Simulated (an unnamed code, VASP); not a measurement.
**Bi2Se3 in VASP and in the unnamed code**

File INCAR:

```
SYSTEM = Bi2Se3
PREC = Accurate ; ENCUT = 520
EDIFF = 1E-6 ; ISMEAR = 0
SIGMA = 0.05 ; LREAL = .FALSE.
LASPH = .TRUE. ; NELM = 100
ALGO = Normal ; ISIF = 2
LWAVE = .FALSE. ; LCHARG = .TRUE.
GGA = PE ; LELF = .TRUE.
LVHAR = .TRUE. ; NBANDS = 32
```

File KPOINTS:

```
regular mesh
0
G
  6 6 6
  0 0 0
```

Contents of POSCAR:

```
Bi2Se3
1.0
    2.0936564891      1.2087731376     10.4340296434
   -2.0936564891      1.2087731376     10.4340296434
    0.0000000000     -2.4175462751     10.4340296434
Bi Se
2 3
Direct
    0.3473358753      0.3473358753      0.4921107669
    0.6526641247      0.6526641247      0.5078892331
    0.0000000000      0.0000000000      0.0000000000
    0.2579207500      0.2579207500      0.1472498606
    0.7420792500      0.7420792500      0.8527501394
```

Input for the unnamed code:

```yaml
crystal:
  lattice:
    - [2.0936564891, 1.2087731376, 10.4340296434]
    - [-2.0936564891, 1.2087731376, 10.4340296434]
    - [0.0, -2.4175462751, 10.4340296434]
  atoms:
    - { symbol: Bi, position: [0.3473358753, 0.3473358753, 0.4921107669] }
    - { symbol: Bi, position: [0.6526641247, 0.6526641247, 0.5078892331] }
    - { symbol: Se, position: [0.0, 0.0, 0.0] }
    - { symbol: Se, position: [0.25792075, 0.25792075, 0.1472498606] }
    - { symbol: Se, position: [0.74207925, 0.74207925, 0.8527501394] }
basis:
  ecutwfc: 420
kpoints:
  mp_grid: { grid: [6, 6, 6] }
hamiltonian:
  xc: pbe
scf:
  occupations: { method: gaussian, width: 0.05 }
output:
  forces: true
  stress: true
  eigenvalues: true
```

Change from the starting cell: mode 4 (37.4 1/cm) frozen in, largest displacement +0.350 Å.

Alike in both runs: task single point; functional PBE; k mesh 6 × 6 × 6; occupations gaussian, width 0.05 eV; no spin polarisation.

```csv
,VASP,unnamed code
version,VASP 6.6.1,unnamed code
potentials or method,"VASP PAW PBE potentials, release 64 (Bi_d, Se)","scalar-relativistic, plane waves, PAW"
plane-wave cutoff (eV),520,420
valence electrons in the cell,48,78
```

The unnamed code gave:

```
gap on the k mesh at the Fermi level (eV)                     : 0.60
least direct gap on the mesh (eV)                             : 0.73
pressure (GPa)                                                : 0.8
traceless stress, the component that is largest in VASP (GPa) : 2.83
rms of the force components (eV/Å)                            : 0.208
```

**Question.** Estimate VASP's values.

**Answer.** gap on the k mesh at the Fermi level (eV): 0.60; least direct gap on the mesh (eV): 0.73; pressure (GPa): 0.8; traceless stress, the component that is largest in VASP (GPa): 2.83; rms of the force components (eV/Å): 0.209.

Atom by atom the forces differ by 0.005 eV/Å (rms over components). The functional is the same, so the differences come from potentials, cutoffs and numerics. VASP's potentials hold 48 valence electrons a cell and the unnamed code's 78, so a difference there can come from the potentials and not from the codes.

Neither program's run includes spin-orbit coupling.

Time and hardware:

|  | VASP | unnamed code |
| --- | --- | --- |
| wall time | not given | 10 s |
| run on | 1 core | 2 threads |
| processor | virtual AMD Turin | virtual AMD Turin (Zen 5) |
| launch command | `mpirun -np 1 vasp_std > vasp.out` | `dft run input.yaml --threads 2 --pin off --max-ram 5120MiB --backend cpu --events-out ev --progress --plain --runs-dir out` |

Each time is that of a single run on a host shared with other jobs, which can slow it. A time includes anything else that the run computed. The unnamed code was a development build.
